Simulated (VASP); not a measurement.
Wanted: the native input for a VASP 6.6.1 run.

```
Task                               : single point
Functional                         : HSE06
Potentials or basis                : VASP PAW PBE potentials, release 64 (Hf_pv, Pd, Se, Br, O)
Cutoff                             : 520 eV
k mesh                             : 3 × 3 × 2
Occupations                        : fermi-dirac, width 0.05 eV
Spin                               : no spin polarisation
Dipole correction                  : no
Grid for exact exchange (PRECFOCK) : Fast
Further INCAR settings             : ALGO = Normal; EDIFF = 1e-07; NBANDS = 53
Share of exact exchange            : 0.25
Screening parameter                : 0.2079 1/Å
```

Crystal: Hf2Pd2Se2Br2O3.

```
Hf Pd Se Br O
1.0
     5.75899    0.00000    0.00000
    -2.87949    4.98743    0.00000
     0.00000    0.00000    8.52547
Hf Pd Se Br O
2 2 2 2 3
Direct
  0.33333 0.66667 0.54201
  0.66667 0.33333 0.54201
  0.33333 0.66667 0.12880
  0.66667 0.33333 0.12880
  0.33333 0.66667 0.85572
  0.66667 0.33333 0.85572
  0.00000 0.00000 0.13895
  0.00000 0.00000 0.65384
  0.50000 0.00000 0.42963
  0.00000 0.50000 0.42963
  0.50000 0.50000 0.42963
```

These files were run (other wordings do the same):

POSCAR

```
Hf2Pd2Se2Br2O3
1.0
    5.7589900000      0.0000000000      0.0000000000
   -2.8794900000      4.9874300000      0.0000000000
    0.0000000000      0.0000000000      8.5254700000
Hf Pd Se Br O
2 2 2 2 3
Direct
    0.3333300000      0.6666700000      0.5420100000
    0.6666700000      0.3333300000      0.5420100000
    0.3333300000      0.6666700000      0.1288000000
    0.6666700000      0.3333300000      0.1288000000
    0.3333300000      0.6666700000      0.8557200000
    0.6666700000      0.3333300000      0.8557200000
    0.0000000000      0.0000000000      0.1389500000
    0.0000000000      0.0000000000      0.6538400000
    0.5000000000      0.0000000000      0.4296300000
    0.0000000000      0.5000000000      0.4296300000
    0.5000000000      0.5000000000      0.4296300000
```

INCAR.step1

```
SYSTEM = Hf2Pd2Se2Br2O3
PREC = Accurate
ENCUT = 520
EDIFF = 1E-5
ISMEAR = -1
SIGMA = 0.05
LREAL = .FALSE.
LASPH = .TRUE.
NELM = 80
ALGO = Normal
ISIF = 2
LWAVE = .TRUE.
LCHARG = .FALSE.
GGA = PE
NBANDS = 53
KPAR = 4
```

INCAR.step2

```
SYSTEM = Hf2Pd2Se2Br2O3
PREC = Accurate
ENCUT = 520
EDIFF = 1E-7
ISMEAR = -1
SIGMA = 0.05
LREAL = .FALSE.
LASPH = .TRUE.
NELM = 80
ALGO = Normal
ISIF = 2
LWAVE = .FALSE.
LCHARG = .FALSE.
GGA = PE
LHFCALC = .TRUE.
HFSCREEN = 0.2079
PRECFOCK = Fast
ISTART = 1
NBANDS = 53
KPAR = 4
```

KPOINTS

```
regular mesh
0
G
  3 3 2
  0 0 0
```

Potentials or basis: VASP PAW PBE potentials, release 64 (Hf_pv, Pd, Se, Br, O).

Launch:

```console
$ cat potpaw_PBE.64/Hf_pv/POTCAR potpaw_PBE.64/Pd/POTCAR potpaw_PBE.64/Se/POTCAR potpaw_PBE.64/Br/POTCAR potpaw_PBE.64/O/POTCAR > POTCAR
$ cp INCAR.step1 INCAR
$ mpirun -np 4 vasp_std > vasp.out
$ cp INCAR.step2 INCAR
$ mpirun -np 4 vasp_std > vasp.out
```

Results of the run:

* Pressure: -2.9 GPa
* Largest force: 0.903 eV/Å
* Band gap on the k mesh: zero (bands 42 and 43 overlap by 0.20 eV)

Caveat: the k points lie up to 0.42 Å⁻¹ apart; the PAW data sets were made with another functional, which shifts forces and pressure a little; spin-orbit coupling is left out, which moves the levels of the heavy elements.

Run time: 45 min on 4 MPI ranks on AMD EPYC 7R43 64-Core Processor (Zen 3), on a shared host, peak memory 0.61 GiB a rank.
